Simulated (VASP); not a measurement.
# Cs2As (Fm-3m) in VASP: a series of runs, part 2 of 3

VASP 6.6.1.

### 3 Relaxation of cell and atoms, PBEsol

Input file INCAR:

```
SYSTEM = Cs2As
PREC = Accurate ; ENCUT = 500
EDIFF = 1E-7 ; ISMEAR = -1
SIGMA = 0.0902 ; LREAL = .False.
LASPH = .True. ; NELM = 120
ALGO = Normal ; ISIF = 3
LWAVE = .False. ; LCHARG = .False.
GGA = PS ; IBRION = 2
NSW = 60 ; EDIFFG = -0.05
GGA_COMPAT = .False. ; NELMIN = 4
```

Input file KPOINTS:

```
regular mesh
0
Gamma
  4 4 4
  0 0 0
```

Input file POSCAR:

```
Cs2As
1.0
    0.0000000000      3.7919770000      3.7919770000
    3.7919770000      0.0000000000      3.7919770000
    3.7919770000      3.7919770000      0.0000000000
Cs As
2 1
Direct
    0.2500000000      0.2500000000      0.2500000000
    0.7500000000      0.7500000000      0.7500000000
    0.0000000000      0.0000000000      0.0000000000
```

Potentials or basis: VASP PAW PBE potentials, release 64 (Cs_sv, As).

Run with:

```
$ cat potpaw_PBE.64/Cs_sv/POTCAR potpaw_PBE.64/As/POTCAR > POTCAR
$ mpirun -np 1 vasp_std > vasp.out
```

OUTCAR:

```text
SYSTEM = Cs2As
   PREC = Accurate
   ENCUT = 500
   EDIFF = 1E-7
   ISMEAR = -1
   LREAL = .False.
   LASPH = .True.
   NELM = 120
   ISIF = 3
   GGA = PS
   IBRION = 2
   NSW = 60
   EDIFFG = -0.05
   NELMIN = 4

 ion  position               nearest neighbor table
   1  0.250  0.250  0.250-
   2  0.750  0.750  0.750-
   3  0.000  0.000  0.000-

  LATTYP: Found a face centered cubic cell.
 ALAT       =     7.5839540000

  Lattice vectors:

 A1 = (   0.0000000000,   3.7919770000,   3.7919770000)
 A2 = (   3.7919770000,   0.0000000000,   3.7919770000)
 A3 = (   3.7919770000,   3.7919770000,   0.0000000000)

Analysis of symmetry for initial positions (statically):
=====================================================================
 Subroutine PRICEL returns:
 Original cell was already a primitive cell.

 Routine SETGRP: Setting up the symmetry group for a
 face centered cubic supercell.

 Subroutine GETGRP returns: Found 48 space group operations
 (whereof 48 operations were pure point group operations)
 out of a pool of 48 trial point group operations.

The static configuration has the point symmetry O_h .

Analysis of symmetry for dynamics (positions and initial velocities):
=====================================================================
 Subroutine PRICEL returns:
 Original cell was already a primitive cell.

 Routine SETGRP: Setting up the symmetry group for a
 face centered cubic supercell.

 Subroutine GETGRP returns: Found 48 space group operations
 (whereof 48 operations were pure point group operations)
 out of a pool of 48 trial point group operations.

The dynamic configuration has the point symmetry O_h .

 Subroutine INISYM returns: Found 48 space group operations
 (whereof 48 operations are pure point group operations),
 and found     1 'primitive' translations

[... 90 lines left out ...]
   NELECT =      23.0000    total number of electrons
   NUPDOWN=      -1.0000    fix difference up-down
   EMIN   =  10.00;   EMAX   =-10.00  energy-range for DOS
   EFERMI =   0.00;   METHOD = LEGACY
   ISMEAR =    -1;   SIGMA  =   0.09  broadening in eV -4-tet -1-fermi 0-gaus
   EFERMI_NEDOS =   21; number of points for ismear=-14 and -15
   IALGO  =     38    algorithm
   IMIX   =      4    mixing-type and parameters
     AMIX     =   0.40;   BMIX     =  1.00
     AMIX_MAG =   1.60;   BMIX_MAG =  1.00
  volume/ion in A,a.u.               =      36.35       245.30
  Fermi-wavevector in a.u.,A,eV,Ry     =   0.974485  1.841509 12.920374  0.949621
  Thomas-Fermi vector in A             =   2.104948
   LORBIT       =      0    0 simple, 1 ext, 2 COOP (PROOUT), +10 PAW based schemes
   GGA     = PS    functional components
   LHFCALC =     F    Hartree Fock is set to
   AEXX    =    0.0000 exact exchange contribution
   IVDW    =     0    specifies the selected vdW correction
   LEPSILON=     F    determine dielectric tensor
   LRPA    =     F    only Hartree local field effects (RPA)
 conjugate gradient relaxation of ions
 non-spin polarized calculation
  energy-cutoff  :      500.00
  volume of cell :      109.05
 maximum number of plane-waves:      2788
   NGX = 19   NGY = 19   NGZ = 19

--------------------------------------- Ionic step        1  -------------------------------------------

 number of electron      23.0000004 magnetization

 Free energy of the ion-electron system (eV)
  ---------------------------------------------------
  ext. energy  EPLUGINS =         0.00000000
  ---------------------------------------------------
  free energy    TOTEN  =        -6.85284968 eV

  energy without entropy =       -6.72373719  energy(sigma->0) =       -6.78829344

------------------------ aborting loop because EDIFF is reached ----------------------------------------

  FORCE on cell =-STRESS in cart. coord.  units (eV):
  Direction    XX          YY          ZZ          XY          YZ          ZX
  --------------------------------------------------------------------------------------
  -------------------------------------------------------------------------------------
  Total        4.7966794      4.7966794      4.7966794      0.0000000     -0.0000000      0.0000000
  in kB       70.4732333     70.4732333     70.4732333      0.0000000     -0.0000000      0.0000000
  external PRESSURE =      70.4732333 kB  Pullay stress =       0.0000000 kB
[... 98 lines left out ...]
--------------------------------------- Ionic step        4  -------------------------------------------

 number of electron      23.0000002 magnetization

 Free energy of the ion-electron system (eV)
  ---------------------------------------------------
  ext. energy  EPLUGINS =         0.00000000
  ---------------------------------------------------
  free energy    TOTEN  =        -7.53193230 eV

  energy without entropy =       -7.38040897  energy(sigma->0) =       -7.45617063

 E-fermi :   0.9504     XC(G=0):  -7.4678

 val. band max:        0.9319996617   @ k =   0.5000   0.2500   0.0000
 cond. band min:       1.0650206038   @ k =  -0.2500   0.5000   0.2500
 fundamental gap:      0.1330209421
 Fermi energy:         0.9503525339

 k-point     1 :       0.0000    0.0000    0.0000
  band No.  band energies     occupation
      1     -20.9612      2.00000
      2     -20.7912      2.00000
      3      -7.9829      2.00000
      4      -7.9829      2.00000
      5      -7.9829      2.00000
      6      -7.6982      2.00000
      7      -7.4757      2.00000
      8      -7.4757      2.00000
      9      -7.4757      2.00000
     10       0.3734      1.99667
     11       0.3734      1.99667
     12       0.3734      1.99667
     13       2.2952      0.00000
     14       3.6883      0.00000
[... 155 lines left out ...]
  FREE ENERGIE OF THE ION-ELECTRON SYSTEM (eV)
  ---------------------------------------------------
  free  energy   TOTEN  =        -7.5319322969 eV

  energy  without entropy=       -7.3804089670  energy(sigma->0) =       -7.45617063

 reached required accuracy - stopping structural energy minimisation
```

Run time: 72 s. Hardware: 1 thread of Intel Xeon 8481C, shared host; peak memory 0.24 GiB.

What came out:

```
Free energy                           : -7.5319 eV
Relaxed volume                        : 49.87 Å³/atom
Relaxed cell                          : a = 5.959 Å, b = 5.959 Å, c = 5.959 Å, α = 60.00°, β = 60.00°, γ = 60.00°
Space group after relaxing (to 0.1 Å) : Fm-3m (No. 225)
Energy gained by relaxing             : 226.4 meV/atom
Ionic steps                           : 4
Pressure after relaxing               : 0.0 GPa
Band gap on the k mesh                : zero (an odd number of electrons rules out a gap without spin polarisation)
```

The path:
| step | energy change (eV) | largest force (eV/Å) | pressure (GPa) | volume (Å³) |
| --- | --- | --- | --- | --- |
| 1 | 0.0000 | 0.0000 | 7.05 | 109.05 |
| 2 | -0.6269 | 0.0000 | 1.31 | 136.28 |
| 3 | -0.6734 | 0.0000 | 0.39 | 145.33 |
| 4 | -0.6791 | 0.0000 | 0.05 | 149.62 |

Final structure:
```
CELL_PARAMETERS angstrom
0.00000 4.21363 4.21363
4.21363 0.00000 4.21363
4.21363 4.21363 0.00000
ATOMIC_POSITIONS crystal
Cs 0.25000 0.25000 0.25000
Cs 0.75000 0.75000 0.75000
As 0.00000 0.00000 0.00000
```

Caveat: the volume moved by over 15 % at a fixed basis, so the end points are rough; the PAW data sets were made with another functional, which shifts forces and pressure a little; spin-orbit coupling is left out, which moves the levels of the heavy elements.

### 4 Single point, PBEsol

This run uses another cell than the first one, of 49.82 Å³/atom.

Input file INCAR:

```
PREC = Accurate
ENCUT = 500
EDIFF = 1E-6
ISMEAR = -1
SIGMA = 0.0902
LREAL = F
LASPH = T
NELM = 120
ALGO = Normal
ISIF = 2
LWAVE = F
LCHARG = F
GGA = PS
NBANDS = 18
GGA_COMPAT = F
```

Input file KPOINTS:

```
Automatic mesh
0
Gamma
  4 4 4
```

Input file POSCAR:

```
Cs2As
1.0
    0.0000000000      4.2120356285      4.2120356285
    4.2120356285      0.0000000000      4.2120356285
    4.2120356285      4.2120356285      0.0000000000
Cs As
2 1
Direct
    0.2500000000      0.2500000000      0.2500000000
    0.7500000000      0.7500000000      0.7500000000
    0.0000000000      0.0000000000      0.0000000000
```

Run with:

```
$ cat potpaw_PBE.64/Cs_sv/POTCAR potpaw_PBE.64/As/POTCAR > POTCAR
$ mpirun -np 1 vasp_std > vasp.out
```

Wall time 31 s (1 thread of Intel Xeon 8481C, shared host); peak memory 0.31 GiB.

The run converged. Its results:

```
Free energy            : -7.5354 eV
Pressure               : 0.1 GPa
Band gap on the k mesh : zero (an odd number of electrons rules out a gap without spin polarisation)
```

Levels at points of the mesh, in eV from the Fermi level:
| k point | band 8 | band 9 | band 10 | band 11 | band 12 | band 13 | band 14 | band 15 | band 16 | band 17 |
| --- | --- | --- | --- | --- | --- | --- | --- | --- | --- | --- |
| (0.00, 0.00, 0.00) | -8.42 | -8.42 | -0.58 | -0.58 | -0.58 | 1.35 | 2.74 | 2.74 | 5.25 | 5.25 |
| (0.50, 0.00, 0.00) | -8.69 | -7.80 | -0.37 | -0.18 | -0.18 | 2.96 | 3.71 | 3.71 | 3.91 | 5.04 |
| (0.50, 0.50, 0.00) | -8.26 | -7.90 | -0.86 | 0.15 | 0.15 | 2.00 | 3.19 | 3.59 | 4.90 | 5.30 |

Caveat: the PAW data sets were made with another functional, which shifts forces and pressure a little; spin-orbit coupling is left out, which moves the levels of the heavy elements.

[end of part 2 of 3]

The gap in the log of VASP goes by the Fermi energy; the results here count the filled bands.